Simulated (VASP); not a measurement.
A run of VASP 6.6.1 is set up as follows.

The input INCAR:

```
SYSTEM = AgPdO2
PREC = Accurate ; ENCUT = 520
EDIFF = 1E-6 ; ISMEAR = -1
SIGMA = 0.1 ; LREAL = .FALSE.
LASPH = .TRUE. ; NELM = 100
ALGO = Normal ; ISIF = 2
LWAVE = .FALSE. ; LCHARG = .FALSE.
NBANDS = 24
```

The input KPOINTS:

```
regular mesh
0
G
  5 4 3
  0 0 0
```

POSCAR

```
AgPdO2
1.0
    3.0045100000      0.0000000000      0.0000000000
    0.0000000000      3.3471710000      0.0000000000
    0.0000000000      0.0000000000      5.4231400000
Ag Pd O
1 1 2
Direct
    0.5000000000      0.5000000000      0.5000000000
    0.0000000000      0.0000000000      0.0000000000
    0.5000000000      0.0000000000      0.2460430000
    0.5000000000      0.0000000000      0.7539570000
```

Potentials or basis: VASP PAW LDA potentials, release 64 (Ag, Pd, O).

Command:

```bash
$ cat potpaw_LDA.64/Ag/POTCAR potpaw_LDA.64/Pd/POTCAR potpaw_LDA.64/O/POTCAR > POTCAR
$ mpirun -np 1 vasp_std > vasp.out
```

Task: What does it give for the largest force?

Result: 0.218 eV/Å.

Task: Estimate the band gap on the k mesh.

Result: Zero (an odd number of electrons rules out a gap without spin polarisation).

Task: Estimate the pressure.

Result: -7.8 GPa.

Stress tensor (GPa, compression positive):
```
-7.79  0.00  0.00
 0.00 -6.78  0.00
 0.00  0.00 -8.89
```

Caveat: the k points lie up to 0.47 Å⁻¹ apart, too coarse for converged energies and pressures of a metal; an odd number of electrons without spin polarisation forces a metal; a magnetic or distorted state may lie lower.

The LDA single point behind this (4 atoms in its input) took 8.1 s on one MPI rank of Intel Xeon 6975P-C (Granite Rapids). The host was shared with other jobs, which can slow a run.
